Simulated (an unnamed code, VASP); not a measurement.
**One calculation of FeO, two programs**

INCAR

```
SYSTEM = FeO
PREC = Accurate
ENCUT = 600
EDIFF = 1E-6
ISMEAR = -1
SIGMA = 0.1
LREAL = .False.
LASPH = .True.
NELM = 200
ALGO = Normal
ISIF = 2
LWAVE = .False.
LCHARG = .False.
ISPIN = 2
MAGMOM = 3.5 0
LORBIT = 11
LMAXMIX = 4
GGA = PE
IVDW = 13
NBANDS = 18
GGA_COMPAT = .False.
```

Contents of KPOINTS:

```
regular mesh
0
Gamma
  14 14 14
  0 0 0
```

The input POSCAR:

```
FeO
1.0
    1.5188209000      0.8768916600      2.5195772800
   -1.5188209000      0.8768916600      2.5195772800
    0.0000000000     -1.7537833100      2.5195772800
Fe O
1 1
Direct
    0.0000000000      0.0000000000      0.0000000000
    0.5000000000      0.5000000000      0.5000000000
```

Input for the unnamed code:

```yaml
crystal:
  lattice:
    - [1.5188209, 0.87689166, 2.51957728]
    - [-1.5188209, 0.87689166, 2.51957728]
    - [0.0, -1.75378331, 2.51957728]
  atoms:
    - { symbol: Fe, position: [0.0, 0.0, 0.0], spin: 3.5 }
    - { symbol: O, position: [0.5, 0.5, 0.5] }
basis:
  ecutwfc: 435.382179935808
kpoints:
  mp_grid:
    grid: [14, 14, 14]
hamiltonian:
  xc: pbe
  dispersion: d4
magnetization:
  spin_polarized: true
scf:
  occupations:
    method: fermi_dirac
    width: 0.1
```

Alike in both runs: task single point; functional PBE; dispersion D4; k mesh 14 × 14 × 14; occupations fermi-dirac, width 0.1 eV; collinear spin.

|  | VASP | unnamed code |
| --- | --- | --- |
| version | VASP 6.6.1 | unnamed code |
| potentials or method | VASP PAW PBE potentials, release 64 (Fe, O), cutoff 600 eV | plane waves, PAW |
| valence electrons in the cell | 14 | 22 |

```tsv
	VASP	unnamed code	unnamed code less VASP
net moment per atom (μB)	2.00	2.00	+0.001
size of the moment on the site where the two differ most (μB)	3.62	3.45	-0.168
```

Site moments also hang on the region over which each program counts them. VASP's potentials hold 14 valence electrons a cell and the unnamed code's 22, so a difference there can come from the potentials and not from the codes. The unnamed code's warnings: dispersion switch in reach.
